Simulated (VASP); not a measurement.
# HfC (Fm-3m) in VASP: vibrations by perturbation theory with PBE

Aim: the vibrations by perturbation theory of HfC with PBE.

Everything below comes from runs of VASP 6.6.1. Logs are shortened: lines on timing, memory, paths and dates and some standing lists are left out, and cuts for length are marked.

## Step 1: The cell of the first run

Symmetry: Fm-3m, No. 225, cubic system. Conventional cell: a = 4.650 Å, b = 4.650 Å, c = 4.650 Å, α = 90.00°, β = 90.00°, γ = 90.00°. Within 3.1 Å of Hf (site symmetry m-3m) lie 6 C at 2.33 Å. C (site symmetry m-3m) has 6 Hf at 2.33 Å within 3.1 Å.

## Step 2: Vibrations by perturbation theory, PBE

INCAR reads:

```
SYSTEM = HfC
PREC = Accurate
ENCUT = 600
EDIFF = 1E-8
ISMEAR = 1
SIGMA = 0.05
LREAL = .FALSE.
LASPH = .TRUE.
NELM = 120
ALGO = Normal
ISIF = 2
LWAVE = .FALSE.
LCHARG = .FALSE.
GGA = PE
NBANDS = 14
IBRION = 8
NSW = 1
GGA_COMPAT = .FALSE.
```

KPOINTS reads:

```
regular mesh
0
G
  12 12 12
  0 0 0
```

POSCAR reads:

```
HfC
1.0
    0.0000000000      2.3250000000      2.3250000000
    2.3250000000      0.0000000000      2.3250000000
    2.3250000000      2.3250000000      0.0000000000
Hf C
1 1
Direct
    0.5000000000      0.5000000000      0.5000000000
    0.0000000000      0.0000000000      0.0000000000
```

Potentials or basis: VASP PAW PBE potentials, release 64 (Hf_pv, C).

Command:

```bash
$ cat potpaw_PBE.64/Hf_pv/POTCAR potpaw_PBE.64/C/POTCAR > POTCAR
$ mpirun -np 1 vasp_std > vasp.out
```

OUTCAR:

```text
SYSTEM = HfC
   PREC = Accurate
   ENCUT = 600
   EDIFF = 1E-8
   ISMEAR = 1
   LREAL = .FALSE.
   LASPH = .TRUE.
   NELM = 120
   ISIF = 2
   GGA = PE
   IBRION = 8
   NSW = 1

 ion  position               nearest neighbor table
   1  0.500  0.500  0.500-   2 2.33   2 2.33   2 2.33   2 2.33   2 2.33   2 2.33
   2  0.000  0.000  0.000-   1 2.33   1 2.33   1 2.33   1 2.33   1 2.33   1 2.33

  LATTYP: Found a face centered cubic cell.
 ALAT       =     4.6500000000

  Lattice vectors:

 A1 = (   0.0000000000,   2.3250000000,   2.3250000000)
 A2 = (   2.3250000000,   0.0000000000,   2.3250000000)
 A3 = (   2.3250000000,   2.3250000000,   0.0000000000)

Analysis of symmetry for initial positions (statically):
=====================================================================
 Subroutine PRICEL returns:
 Original cell was already a primitive cell.

 Routine SETGRP: Setting up the symmetry group for a
 face centered cubic supercell.

 Subroutine GETGRP returns: Found 48 space group operations
 (whereof 48 operations were pure point group operations)
 out of a pool of 48 trial point group operations.

The static configuration has the point symmetry O_h .

Analysis of symmetry for dynamics (positions and initial velocities):
=====================================================================
 Subroutine PRICEL returns:
 Original cell was already a primitive cell.

 Routine SETGRP: Setting up the symmetry group for a
 face centered cubic supercell.

 Subroutine GETGRP returns: Found 48 space group operations
 (whereof 48 operations were pure point group operations)
 out of a pool of 48 trial point group operations.

The dynamic configuration has the point symmetry O_h .

 Subroutine INISYM returns: Found 48 space group operations
 (whereof 48 operations are pure point group operations),
 and found     1 'primitive' translations

----------------------------------------------------------------------------------------

                                     Primitive cell

  volume of cell :      25.1362

  direct lattice vectors                    reciprocal lattice vectors
     0.000000000  2.325000000  2.325000000    -0.215053763  0.215053763  0.215053763
     2.325000000  0.000000000  2.325000000     0.215053763 -0.215053763  0.215053763
     2.325000000  2.325000000  0.000000000     0.215053763  0.215053763 -0.215053763

  length of vectors
     3.288046533  3.288046533  3.288046533     0.372484045  0.372484045  0.372484045

  position of ions in fractional coordinates (direct lattice)
     0.500000000  0.500000000  0.500000000
     0.000000000  0.000000000  0.000000000

  ion indices of the primitive-cell ions
   primitive index   ion index
                 1           1
                 2           2

----------------------------------------------------------------------------------------

 KPOINTS: regular mesh

Automatic generation of k-mesh.
 Grid dimensions read from file:
 generate k-points for:   12   12   12

 Generating k-lattice:

  Cartesian coordinates                     Fractional coordinates (reciprocal lattice)
    -0.017921147  0.017921147  0.017921147     0.083333333  0.000000000  0.000000000
     0.017921147 -0.017921147  0.017921147     0.000000000  0.083333333  0.000000000
     0.017921147  0.017921147 -0.017921147     0.000000000  0.000000000  0.083333333

  Length of vectors
     0.031040337  0.031040337  0.031040337

  Shift w.r.t. Gamma in fractional coordinates (k-lattice)
     0.000000000  0.000000000  0.000000000
[... 86 lines left out ...]
 maximum number of plane-waves:       869
 NGX is ok and might be reduce to    28

--------------------------------------- Ionic step        1  -------------------------------------------

 number of electron      14.0000000 magnetization

 Free energy of the ion-electron system (eV)
  ---------------------------------------------------
  ext. energy  EPLUGINS =         0.00000000
  ---------------------------------------------------
  free energy    TOTEN  =       -21.04689921 eV

  energy without entropy =      -21.04666471  energy(sigma->0) =      -21.04682104

 E-fermi :   6.0077     XC(G=0): -12.2852

 val. band max:        5.8681582868   @ k =   0.0833   0.0000   0.0000
 cond. band min:       6.0216936874   @ k =   0.4167   0.3333   0.0000
 fundamental gap:      0.1535354006
 Fermi energy:         6.0077483314

 k-point     1 :       0.0000    0.0000    0.0000
  band No.  band energies     occupation
      1     -23.6197      2.00000
      2     -23.6197      2.00000
      3     -23.6197      2.00000
      4      -6.3564      2.00000
      5       6.9530     -0.00000
      6       6.9530     -0.00000
      7       6.9530     -0.00000
      8       7.3442      0.00000
      9       7.3442      0.00000
     10       7.3442      0.00000
     11       9.3434      0.00000
     12       9.3434      0.00000
     13      12.7808      0.00000
     14      16.9542      0.00000
[... 377 lines left out ...]
      1     -24.2271      2.00000
      2     -23.8114      2.00000
      3     -23.7133      2.00000
      4      -3.0124      2.00000
      5       0.5285      2.00000
      6       3.1690      2.00000
      7       3.2625      2.00000
      8      10.1775      0.00000
      9      10.9709      0.00000
     10      11.1678      0.00000
     11      14.5617      0.00000
     12      16.0084      0.00000
     13      16.8602      0.00000
     14      19.3711      0.00000

 [... further k-points ...]

------------------------ aborting loop because EDIFF is reached ----------------------------------------

  FORCE on cell =-STRESS in cart. coord.  units (eV):
  Direction    XX          YY          ZZ          XY          YZ          ZX
  --------------------------------------------------------------------------------------
  -------------------------------------------------------------------------------------
  Total       -0.0797353     -0.0797353     -0.0797353     -0.0000000      0.0000000     -0.0000000
  in kB       -5.0823227     -5.0823227     -5.0823227     -0.0000000      0.0000000     -0.0000000
  external PRESSURE =      -5.0823227 kB  Pullay stress =       0.0000000 kB

 VOLUME and BASIS-vectors are now :
 -----------------------------------------------------------------------------
  energy-cutoff  :      600.00
  volume of cell :       25.14
      direct lattice vectors                 reciprocal lattice vectors
     0.000000000  2.325000000  2.325000000    -0.215053763  0.215053763  0.215053763
     2.325000000  0.000000000  2.325000000     0.215053763 -0.215053763  0.215053763
     2.325000000  2.325000000  0.000000000     0.215053763  0.215053763 -0.215053763

 POSITION                                       TOTAL-FORCE (eV/Angst)
 -----------------------------------------------------------------------------------
      2.32500      2.32500      2.32500         0.000000      0.000000     -0.000000
      0.00000      0.00000      0.00000         0.000000      0.000000      0.000000
 -----------------------------------------------------------------------------------
    total drift:                                0.000000      0.000000      0.000000

  FREE ENERGIE OF THE ION-ELECTRON SYSTEM (eV)
  ---------------------------------------------------
  free  energy   TOTEN  =       -21.0468992094 eV

  energy  without entropy=      -21.0466647113  energy(sigma->0) =      -21.04682104

[... ionic steps 2 to 3 ...]

--------------------------------------- Ionic step        4  -------------------------------------------

------------------------ aborting loop because EDIFF is reached ----------------------------------------

[... ionic steps 5 to 6 ...]

--------------------------------------- Ionic step        7  -------------------------------------------

 Free energy of the ion-electron system (eV)
  ---------------------------------------------------
  ---------------------------------------------------
  free energy    TOTEN  =        -0.12091055 eV

  energy without entropy =       -0.12091055

------------------------ aborting loop because EDIFF is reached ----------------------------------------

 INTERNAL STRAIN TENSOR  FOR ION    2  DIRECTION 1   (eV/Angst):
 -----------------------------------------------------------------------------
     0.00012 -0.00000  0.00000
    -0.00000 -0.00447 -0.00000
     0.00000 -0.00000 -0.00447

 INTERNAL STRAIN TENSOR FOR ION    2 for displacements in x,y,z  (eV/Angst):
          X           Y           Z          XY          YZ          ZX
  --------------------------------------------------------------------------------
  x     0.00000     0.00000     0.00000     0.00000     0.00000     0.00000
  y     0.00000     0.00000     0.00000     0.00000     0.00000     0.00000
  z     0.00000     0.00000     0.00000     0.00000     0.00000     0.00000

 SECOND DERIVATIVES (NOT SYMMETRIZED)
 ------------------------------------
               1X          1Y          1Z          2X          2Y          2Z
  1X    -7.139165    0.000000    0.000000    7.139165    0.000000    0.000000
  1Y     0.000000   -7.139165    0.000000    0.000000    7.139165    0.000000
  1Z     0.000000    0.000000   -7.139165    0.000000    0.000000    7.139165
  2X     7.133872    0.000000    0.000000   -7.133872    0.000000    0.000000
  2Y     0.000000    7.133872    0.000000    0.000000   -7.133872    0.000000
  2Z     0.000000    0.000000    7.133872    0.000000    0.000000   -7.133872

 Eigenvectors and eigenvalues of the dynamical matrix
 ----------------------------------------------------

   1 f  =   12.447314 THz    78.208779 2PiTHz  415.197698 cm-1    51.477931 meV
             X         Y         Z           dx          dy          dz
      2.325000  2.325000  2.325000     0.090893    0.234162    0.000000
      0.000000  0.000000  0.000000    -0.350258   -0.902345   -0.000000
[... 21 lines left out ...]
   6 f/i=    0.001122 THz     0.007051 2PiTHz    0.037433 cm-1     0.004641 meV
             X         Y         Z           dx          dy          dz
      2.325000  2.325000  2.325000     0.014183   -0.154587    0.955410
      0.000000  0.000000  0.000000     0.003680   -0.040116    0.247933

--------------------------------------------------------------------------------------------------------

 ELASTIC MODULI CONTR FROM IONIC RELAXATION (kBar)
 Direction    XX          YY          ZZ          XY          YZ          ZX
 --------------------------------------------------------------------------------
 XX           0.0000      0.0000      0.0000      0.0000      0.0000      0.0000
 YY           0.0000      0.0000      0.0000      0.0000      0.0000      0.0000
 ZZ           0.0000      0.0000      0.0000      0.0000      0.0000      0.0000
 XY           0.0000      0.0000      0.0000      0.0000      0.0000      0.0000
 YZ           0.0000      0.0000      0.0000      0.0000      0.0000      0.0000
 ZX           0.0000      0.0000      0.0000      0.0000      0.0000      0.0000
 --------------------------------------------------------------------------------
```

It took 4.2 min on 1 thread of Intel Xeon 8481C, shared host; peak memory 0.32 GiB.

Results:

* Highest phonon frequency at Γ: 415 cm⁻¹

Phonon frequencies in cm⁻¹ (negative: imaginary):
| q point | frequencies |
| --- | --- |
| (0.000, 0.000, 0.000) | 0 0 0 415 415 415 |

Caveat: spin-orbit coupling is left out, which moves the levels of the heavy elements.
